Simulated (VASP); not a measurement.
Runs of VASP 6.6.1 on GaSb. The structure is that of space group F-43m (No. 216), or close to it. The cells are those of the table. 

```csv
level,cell,gap on the mesh (eV),pressure (GPa),largest force (eV/Å)
PBE,"a = 4.452 Å, angles 58.3°, 2 atoms",none,0.1,0.03
r2SCAN,"a = 4.336, b = 4.336, c = 4.390 Å, angles 59.6, 59.6, 59.2°, 2 atoms",(a),0.1,(b)
r2SCAN,"a = 4.336 Å, angles 60.0°, 2 atoms",0.40,0.1,-
r2SCAN,"a = 4.452 Å, angles 58.3°, 2 atoms",-,-1.7,-
PBE,"a = 4.336 Å, angles 60.0°, 2 atoms",none,2.0,-
```

Alike in all rows: task single point; potentials or basis VASP PAW PBE potentials, release 64 (Ga_d, Sb); no spin polarisation; k mesh 8 × 8 × 8; cutoff (eV) 520; smearing fermi-dirac 0.02 eV.

Question: Fill in the values left out.

Answer: (a) 0.29; (b) 0.01.

Caveats: spin-orbit coupling is left out, which moves the levels of the heavy elements; the PAW data sets were made with another functional, which shifts forces and pressure a little (some runs).

A k mesh can miss the band edges, and the runs leave out spin-orbit coupling on Ga, Sb.

A gap of «none» marks levels without a gap at the run's occupations.

Wall times with 2 atoms in the input: PBE single point (2 runs), 29 to 59 s each; r2SCAN single point (3 runs), 73 s to 5.2 min each. They ran on one MPI rank of AMD EPYC 7R43 (Zen 3). Launch command: `mpirun -np 1 vasp_std > vasp.out`. The times give a sense of scale, and aren't a controlled comparison. The hosts were shared with other jobs.
